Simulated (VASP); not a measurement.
Al2Ni: single point with PBE

Al2Ni:

```
Al Ni
1.0
     2.80922    0.00000    0.00000
     0.00000    4.86572    0.00000
     0.00000    0.00000    6.09608
Al Ni
4 2
Direct
  0.00000 0.33333 0.69229
  0.50000 0.83333 0.69229
  0.50000 0.16667 0.30771
  0.00000 0.66667 0.30771
  0.00000 0.00000 0.00000
  0.50000 0.50000 0.00000
```

* Program: VASP 6.6.1
* Task: single point
* Functional: PBE
* Potentials or basis: VASP PAW PBE potentials, release 64 (Al, Ni)
* Cutoff: 520 eV
* k mesh: 8 × 4 × 4
* Occupations: gaussian, width 0.2 eV
* Spin: no spin polarisation

```json
{"Pressure": "0.1 GPa", "Largest force": "0.106 eV/Å", "Band gap on the k mesh": "zero (bands 16 and 17 overlap by 0.90 eV)"}
```

Forces in eV/Å, atoms in the order of the input:
```
Al   0.000 -0.010  0.106
Al   0.000 -0.010  0.106
Al   0.000  0.010 -0.106
Al   0.000  0.010 -0.106
Ni   0.000  0.000  0.000
Ni   0.000  0.000  0.000
```

Stress tensor (GPa, compression positive):
```
-1.27  0.00  0.00
 0.00  1.31 -0.06
 0.00 -0.06  0.25
```

Levels at points of the mesh, in eV from the Fermi level:
| k point | band 12 | band 13 | band 14 | band 15 | band 16 | band 17 | band 18 | band 19 | band 20 | band 21 |
| --- | --- | --- | --- | --- | --- | --- | --- | --- | --- | --- |
| (0.00, 0.00, 0.00) | -1.76 | -1.50 | -1.50 | -1.26 | -0.68 | -0.53 | 1.58 | 2.04 | 4.22 | 6.46 |
| (0.50, 0.00, 0.00) | -2.04 | -1.23 | -1.23 | -0.03 | -0.03 | 0.47 | 0.47 | 0.50 | 0.50 | 4.00 |
| (0.00, 0.50, 0.00) | -1.78 | -1.69 | -1.69 | -1.27 | -1.27 | 3.09 | 3.09 | 5.93 | 5.93 | 6.57 |
| (0.50, 0.50, 0.00) | -1.76 | -1.26 | -1.26 | -0.68 | -0.68 | -0.53 | -0.53 | 1.57 | 1.57 | 2.04 |
| (0.00, 0.00, 0.50) | -1.81 | -1.81 | -1.50 | -1.50 | -0.68 | 0.29 | 0.50 | 3.31 | 4.50 | 5.35 |
| (0.50, 0.00, 0.50) | -2.37 | -0.58 | -0.58 | 0.07 | 0.07 | 0.75 | 0.75 | 2.15 | 2.15 | 2.88 |
| (0.00, 0.50, 0.50) | -1.69 | -1.27 | -1.27 | -0.24 | -0.24 | 1.27 | 1.27 | 3.76 | 3.76 | 5.25 |
| (0.50, 0.50, 0.50) | -2.10 | -1.82 | -1.82 | -0.68 | -0.68 | 0.29 | 0.29 | 3.31 | 3.31 | 4.50 |

It took 96 s on 1 thread of Intel(R) Xeon(R) Platinum 8488C (Sapphire Rapids), with other jobs on the host, peak memory 0.24 GiB.

Spin polarisation is off, so any magnetic state and its effect on volume and gap are missing.
